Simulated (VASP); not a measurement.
# MgO (Fm-3m) in VASP: notebook

MgO is run at these levels: r2SCAN; tasks: single point.

Program: VASP 6.6.1. These are calculated values, not measurements. Logs are shortened: lines on timing, memory, paths and dates and some standing lists are left out, and cuts for length are marked.

## 1. The cell of the first run

It takes space group Fm-3m (No. 225, cubic). Conventional cell: a = 4.232 Å, b = 4.232 Å, c = 4.232 Å, α = 90.00°, β = 90.00°, γ = 90.00°. Within 2.8 Å of Mg (site symmetry m-3m) lie 6 O at 2.12 Å. O (site symmetry m-3m) has 6 Mg at 2.12 Å within 2.8 Å.

## 2. Single point, r2SCAN

POSCAR

```
MgO
1.0
    0.0000000000      2.1159000000      2.1159000000
    2.1159000000      0.0000000000      2.1159000000
    2.1159000000      2.1159000000      0.0000000000
Mg O
1 1
Direct
    0.0000000000      0.0000000000      0.0000000000
    0.5000000000      0.5000000000      0.5000000000
```

INCAR.step1

```
PREC     = Accurate       # precision mode
ENCUT    = 920            # plane-wave cutoff, eV
ISMEAR   = -1             # smearing method
SIGMA    = 0.02           # smearing width, eV
LREAL    = False          # projectors in reciprocal space
LASPH    = True           # aspherical terms in the spheres
NELM     = 120            # most SCF steps
NBANDS   = 15             # bands
GGA      = PE             # functional
ALGO     = Normal         # electronic algorithm
EDIFF    = 1E-5           # SCF threshold, eV
LWAVE    = True           # write WAVECAR
LCHARG   = False          # write CHGCAR
GGA_COMPAT= False
```

INCAR.step2

```
PREC     = Accurate       # precision mode
ENCUT    = 920            # plane-wave cutoff, eV
EDIFF    = 1E-6           # SCF threshold, eV
ISMEAR   = -1             # smearing method
SIGMA    = 0.02           # smearing width, eV
LREAL    = False          # projectors in reciprocal space
LASPH    = True           # aspherical terms in the spheres
NELM     = 120            # most SCF steps
ALGO     = Normal         # electronic algorithm
ISIF     = 2              # what is computed and relaxed
LWAVE    = False          # write WAVECAR
LCHARG   = False          # write CHGCAR
METAGGA  = R2SCAN         # meta-GGA
LMIXTAU  = True         
NBANDS   = 15             # bands
ISTART   = 1            
GGA_COMPAT= False
```

KPOINTS

```
regular mesh
0
Gamma
  8 8 8
```

Potentials or basis: VASP PAW PBE potentials, release 64 (Mg_sv, O).

Launch:

```console
$ cat potpaw_PBE.64/Mg_sv/POTCAR potpaw_PBE.64/O/POTCAR > POTCAR
$ cp INCAR.step1 INCAR
$ mpirun -np 1 vasp_std > vasp.out
$ cp INCAR.step2 INCAR
$ mpirun -np 1 vasp_std > vasp.out
```

OUTCAR:

```text
PREC = Accurate
   ENCUT = 920
   EDIFF = 1E-6
   ISMEAR = -1
   LREAL = False
   LASPH = True
   NELM = 120
   ISIF = 2
   METAGGA = R2SCAN
   ISTART = 1

 ion  position               nearest neighbor table
   1  0.000  0.000  0.000-   2 2.12   2 2.12   2 2.12   2 2.12   2 2.12   2 2.12
   2  0.500  0.500  0.500-   1 2.12   1 2.12   1 2.12   1 2.12   1 2.12   1 2.12

  LATTYP: Found a face centered cubic cell.
 ALAT       =     4.2318000000

  Lattice vectors:

 A1 = (   0.0000000000,   2.1159000000,   2.1159000000)
 A2 = (   2.1159000000,   0.0000000000,   2.1159000000)
 A3 = (   2.1159000000,   2.1159000000,   0.0000000000)

Analysis of symmetry for initial positions (statically):
=====================================================================
 Subroutine PRICEL returns:
 Original cell was already a primitive cell.

 Routine SETGRP: Setting up the symmetry group for a
 face centered cubic supercell.

 Subroutine GETGRP returns: Found 48 space group operations
 (whereof 48 operations were pure point group operations)
 out of a pool of 48 trial point group operations.

The static configuration has the point symmetry O_h .

Analysis of symmetry for dynamics (positions and initial velocities):
=====================================================================
 Subroutine PRICEL returns:
 Original cell was already a primitive cell.

 Routine SETGRP: Setting up the symmetry group for a
 face centered cubic supercell.

 Subroutine GETGRP returns: Found 48 space group operations
 (whereof 48 operations were pure point group operations)
 out of a pool of 48 trial point group operations.

The dynamic configuration has the point symmetry O_h .

 Subroutine INISYM returns: Found 48 space group operations
 (whereof 48 operations are pure point group operations),
 and found     1 'primitive' translations

----------------------------------------------------------------------------------------

                                     Primitive cell

  volume of cell :      18.9459

  direct lattice vectors                    reciprocal lattice vectors
     0.000000000  2.115900000  2.115900000    -0.236306064  0.236306064  0.236306064
     2.115900000  0.000000000  2.115900000     0.236306064 -0.236306064  0.236306064
     2.115900000  2.115900000  0.000000000     0.236306064  0.236306064 -0.236306064

  length of vectors
     2.992334477  2.992334477  2.992334477     0.409294108  0.409294108  0.409294108

  position of ions in fractional coordinates (direct lattice)
     0.000000000  0.000000000  0.000000000
     0.500000000  0.500000000  0.500000000

  ion indices of the primitive-cell ions
   primitive index   ion index
                 1           1
                 2           2

----------------------------------------------------------------------------------------

 KPOINTS: regular mesh

Automatic generation of k-mesh.
 Grid dimensions read from file:
 generate k-points for:    8    8    8

 Generating k-lattice:

  Cartesian coordinates                     Fractional coordinates (reciprocal lattice)
    -0.029538258  0.029538258  0.029538258     0.125000000  0.000000000  0.000000000
     0.029538258 -0.029538258  0.029538258     0.000000000  0.125000000  0.000000000
     0.029538258  0.029538258 -0.029538258     0.000000000  0.000000000  0.125000000

  Length of vectors
     0.051161764  0.051161764  0.051161764

  Shift w.r.t. Gamma in fractional coordinates (k-lattice)
     0.000000000  0.000000000  0.000000000

 Subroutine IBZKPT returns following result:
 ===========================================

 Found     29 irreducible k-points:

 Following reciprocal coordinates:
            Coordinates               Weight
  0.000000  0.000000  0.000000      1.000000
  0.125000  0.000000  0.000000      8.000000
  0.250000  0.000000  0.000000      8.000000
  0.375000  0.000000  0.000000      8.000000
  0.500000  0.000000  0.000000      4.000000
  0.125000  0.125000  0.000000      6.000000
[... 16 lines left out ...]
  0.500000  0.250000  0.125000     48.000000
 -0.375000  0.250000  0.125000     24.000000
 [... further k-points ...]
   k-points           NKPTS =     29   k-points in BZ     NKDIM =     29   number of bands    NBANDS=     15
   number of dos      NEDOS =    301   number of ions     NIONS =      2
   total plane-waves  NPLWV =  27000
   dimension x,y,z NGX =    30 NGY =   30 NGZ =   30
   dimension x,y,z NGXF=    60 NGYF=   60 NGZF=   60
   ions per type =               1   1
   NGX,Y,Z   is equivalent  to a cutoff of  16.67, 16.67, 16.67 a.u.
   NGXF,Y,Z  is equivalent  to a cutoff of  33.33, 33.33, 33.33 a.u.
 SYSTEM =  unknown system
   PREC   = accura    normal or accurate (medium, high low for compatibility)
   ISTART =      1    job   : 0-new  1-cont  2-samecut
   ICHARG =      0    charge: 1-file 2-atom 10-const
   ISPIN  =      1    spin polarized calculation?
   LNONCOLLINEAR =      F non collinear calculations
   LSORBIT =      F    spin-orbit coupling
   LASPH  =      T    aspherical Exc in radial PAW
   ENCUT  =  920.0 eV  67.62 Ry    8.22 a.u.   7.40  7.40  7.40*2*pi/ulx,y,z
   NELM   =    120;   NELMIN=  2; NELMDL=  0     # of ELM steps
   EDIFF  = 0.1E-05   stopping-criterion for ELM
   LREAL  =      F    real-space projection
   EDIFFG = 0.1E-04   stopping-criterion for IOM
   NSW    =      0    number of steps for IOM
   IBRION =     -1    ionic relax: 0-MD 1-quasi-New 2-CG
   NFREE  =      0    steps in history (QN), initial steepest desc. (CG)
   ISIF   =      2    stress and relaxation
   ISYM   =      2    0-nonsym 1-usesym 2-fastsym
   POTIM  = 0.5000    time-step for ionic-motion
   TEBEG  =    0.0;   TEEND  =   0.0 temperature during run
   PSTRESS=    0.0 pullay stress
   NELECT =      16.0000    total number of electrons
   NUPDOWN=      -1.0000    fix difference up-down
   EMIN   =  10.00;   EMAX   =-10.00  energy-range for DOS
   EFERMI =   0.00;   METHOD = LEGACY
   ISMEAR =    -1;   SIGMA  =   0.02  broadening in eV -4-tet -1-fermi 0-gaus
   EFERMI_NEDOS =   21; number of points for ismear=-14 and -15
   IALGO  =     38    algorithm
   IMIX   =      4    mixing-type and parameters
     AMIX     =   0.40;   BMIX     =  1.00
     AMIX_MAG =   1.60;   BMIX_MAG =  1.00
  volume/ion in A,a.u.               =       9.47        63.93
  Fermi-wavevector in a.u.,A,eV,Ry     =   1.547425  2.924210 32.579491  2.394525
  Thomas-Fermi vector in A             =   2.652520
   LORBIT       =      0    0 simple, 1 ext, 2 COOP (PROOUT), +10 PAW based schemes
   METAGGA = R2SCAN    functional components
   LHFCALC =     F    Hartree Fock is set to
   AEXX    =    0.0000 exact exchange contribution
   IVDW    =     0    specifies the selected vdW correction
   LEPSILON=     F    determine dielectric tensor
   LRPA    =     F    only Hartree local field effects (RPA)
 non-spin polarized calculation
  energy-cutoff  :      920.00
  volume of cell :       18.95
 maximum number of plane-waves:      1243
 NGX is ok and might be reduce to    30

 number of electron      15.9999995 magnetization

 Free energy of the ion-electron system (eV)
  ---------------------------------------------------
  ext. energy  EPLUGINS =         0.00000000
  ---------------------------------------------------
  free energy    TOTEN  =       -16.15274039 eV

  energy without entropy =      -16.15274039  energy(sigma->0) =      -16.15274039

 E-fermi :   2.8632     XC(G=0): -11.9637

 val. band max:        2.4082133686   @ k =   0.0000   0.0000   0.0000
 cond. band min:       7.9135399294   @ k =   0.0000   0.0000   0.0000
 fundamental gap:      5.5053265608
 Fermi energy:         2.8632204760

 k-point     1 :       0.0000    0.0000    0.0000
  band No.  band energies     occupation
      1     -72.6166      2.00000
      2     -37.7041      2.00000
      3     -37.7041      2.00000
      4     -37.7041      2.00000
      5     -15.7087      2.00000
      6       2.4082      2.00000
      7       2.4082      2.00000
      8       2.4082      2.00000
      9       7.9135      0.00000
     10      19.1869      0.00000
     11      19.1869      0.00000
     12      19.1869      0.00000
     13      23.2515      0.00000
     14      25.0712      0.00000
     15      25.0712      0.00000

 k-point     2 :       0.1250    0.0000    0.0000
  band No.  band energies     occupation
      1     -72.6153      2.00000
      2     -37.7160      2.00000
      3     -37.7053      2.00000
      4     -37.7053      2.00000
      5     -15.5482      2.00000
      6       1.4927      2.00000
      7       2.3046      2.00000
      8       2.3046      2.00000
      9       8.8118      0.00000
     10      17.5117      0.00000
     11      19.5595      0.00000
     12      19.5595      0.00000
     13      24.1219      0.00000
     14      24.1219      0.00000
     15      25.4822      0.00000

 k-point     3 :       0.2500    0.0000    0.0000
  band No.  band energies     occupation
      1     -72.6126      2.00000
      2     -37.7445      2.00000
      3     -37.7080      2.00000
      4     -37.7080      2.00000
      5     -15.1349      2.00000
      6      -0.1908      2.00000
      7       2.0653      2.00000
      8       2.0653      2.00000
      9      10.2946      0.00000
     10      15.9683      0.00000
     11      20.0907      0.00000
     12      20.0907      0.00000
     13      23.7288      0.00000
     14      23.7288      0.00000
     15      25.7840      0.00000

 k-point     4 :       0.3750    0.0000    0.0000
  band No.  band energies     occupation
      1     -72.6099      2.00000
      2     -37.7727      2.00000
      3     -37.7108      2.00000
      4     -37.7108      2.00000
      5     -14.6758      2.00000
      6      -1.5861      2.00000
      7       1.8395      2.00000
      8       1.8395      2.00000
      9      11.0433      0.00000
     10      15.8169      0.00000
     11      19.9385      0.00000
     12      19.9385      0.00000
     13      25.0051      0.00000
     14      25.1035      0.00000
     15      25.1035      0.00000
[... 307 lines left out ...]
 k-point    22 :       0.3750    0.2500    0.1250
  band No.  band energies     occupation
      1     -72.6107      2.00000
      2     -37.7499      2.00000
      3     -37.7221      2.00000
      4     -37.7122      2.00000
      5     -14.8487      2.00000
      6      -0.5489      2.00000
      7       1.2740      2.00000
      8       1.7930      2.00000
      9      11.7385      0.00000
     10      14.8388      0.00000
     11      18.5928      0.00000
     12      21.0967      0.00000
     13      21.6021      0.00000
     14      26.1023      0.00000
     15      29.6586      0.00000

 k-point    23 :       0.5000    0.2500    0.1250
  band No.  band energies     occupation
      1     -72.6085      2.00000
      2     -37.7647      2.00000
      3     -37.7294      2.00000
      4     -37.7161      2.00000
      5     -14.4946      2.00000
      6      -1.2311      2.00000
      7       0.7106      2.00000
      8       1.5414      2.00000
      9      12.7771      0.00000
     10      15.0330      0.00000
     11      17.4245      0.00000
     12      20.6860      0.00000
     13      23.2352      0.00000
     14      26.0754      0.00000
     15      29.8625      0.00000

 k-point    24 :      -0.3750    0.2500    0.1250
  band No.  band energies     occupation
      1     -72.6076      2.00000
      2     -37.7712      2.00000
      3     -37.7312      2.00000
      4     -37.7185      2.00000
      5     -14.3389      2.00000
      6      -1.5180      2.00000
      7       0.5066      2.00000
      8       1.4226      2.00000
      9      12.9548      0.00000
     10      15.6303      0.00000
     11      16.9878      0.00000
     12      20.4262      0.00000
     13      24.0551      0.00000
     14      25.7789      0.00000
     15      30.0066      0.00000

 [... further k-points ...]

------------------------ aborting loop because EDIFF is reached ----------------------------------------

  FORCE on cell =-STRESS in cart. coord.  units (eV):
  Direction    XX          YY          ZZ          XY          YZ          ZX
  --------------------------------------------------------------------------------------
  -------------------------------------------------------------------------------------
  Total       -0.3098985     -0.3098985     -0.3098985     -0.0000000      0.0000000     -0.0000000
  in kB      -26.2068400    -26.2068400    -26.2068400     -0.0000000      0.0000000     -0.0000000
  external PRESSURE =     -26.2068400 kB  Pullay stress =       0.0000000 kB

 VOLUME and BASIS-vectors are now :
 -----------------------------------------------------------------------------
  energy-cutoff  :      920.00
  volume of cell :       18.95
      direct lattice vectors                 reciprocal lattice vectors
     0.000000000  2.115900000  2.115900000    -0.236306064  0.236306064  0.236306064
     2.115900000  0.000000000  2.115900000     0.236306064 -0.236306064  0.236306064
     2.115900000  2.115900000  0.000000000     0.236306064  0.236306064 -0.236306064

 POSITION                                       TOTAL-FORCE (eV/Angst)
 -----------------------------------------------------------------------------------
      0.00000      0.00000      0.00000         0.000000      0.000000      0.000000
      2.11590      2.11590      2.11590        -0.000000     -0.000000     -0.000000
 -----------------------------------------------------------------------------------
    total drift:                                0.000000      0.000000      0.000000

  FREE ENERGIE OF THE ION-ELECTRON SYSTEM (eV)
  ---------------------------------------------------
  free  energy   TOTEN  =       -16.1527403903 eV

  energy  without entropy=      -16.1527403903  energy(sigma->0) =      -16.15274039
```

Wall time 2.6 min (1 thread of AMD EPYC 7R43 (Zen 3), shared host); peak memory 0.13 GiB.

What came out:

* Free energy: -16.1527 eV
* Pressure: -2.6 GPa
* Band gap on the k mesh: 5.51 eV

Caveat: the PAW data sets were made with another functional, which shifts forces and pressure a little. r2SCAN opens gaps a little over a GGA but as a rule still falls short of measured ones.

## 3. Single point, r2SCAN

POSCAR is that of step 2.

INCAR.step1

```
SYSTEM = MgO
ALGO = Normal
EDIFF = 1E-5
ENCUT = 920
GGA = PE
GGA_COMPAT = .False.
ISMEAR = 0
LASPH = .True.
LCHARG = .False.
LREAL = .False.
LWAVE = .True.
NBANDS = 15
NELM = 120
PREC = Accurate
SIGMA = 0.3
```

INCAR.step2

```
SYSTEM = MgO
ALGO = Normal
EDIFF = 1E-6
ENCUT = 920
GGA_COMPAT = .False.
ISIF = 2
ISMEAR = 0
ISTART = 1
LASPH = .True.
LCHARG = .False.
LMIXTAU = .True.
LREAL = .False.
LWAVE = .False.
METAGGA = R2SCAN
NBANDS = 15
NELM = 120
PREC = Accurate
SIGMA = 0.3
```

KPOINTS

```
k-points
0
Gamma
  8 8 8
  0 0 0
```

Potentials or basis: VASP PAW PBE potentials, release 64 (Mg_sv, O).

Launch:

```console
$ cat potpaw_PBE.64/Mg_sv/POTCAR potpaw_PBE.64/O/POTCAR > POTCAR
$ cp INCAR.step1 INCAR
$ mpirun -np 1 vasp_std > vasp.out
$ cp INCAR.step2 INCAR
$ mpirun -np 1 vasp_std > vasp.out
```

Wall time 90 s (1 thread of Intel Xeon Platinum 8259CL at 2.50GHz (Skylake/Cascade Lake), shared host); peak memory 0.17 GiB.

The run converged. Its results:

```yaml
Free_energy: -16.1527 eV
Pressure: -2.6 GPa
Band_gap_on_the_k_mesh: 5.51 eV
```

Levels at points of the mesh, in eV from the valence-band top:
```csv
k point,band 5,band 6,band 7,band 8,band 9,band 10,band 11,band 12
"(0.00, 0.00, 0.00)",-18.12,0.00,0.00,0.00,5.51,16.78,16.78,16.78
"(0.50, 0.00, 0.00)",-16.88,-4.54,-0.66,-0.66,8.74,13.68,17.36,17.36
"(0.50, 0.50, 0.00)",-16.67,-4.02,-1.35,-1.35,10.02,11.00,14.16,20.24
```

Caveat: so wide a smearing shifts energies and pressures; the PAW data sets were made with another functional, which shifts forces and pressure a little.
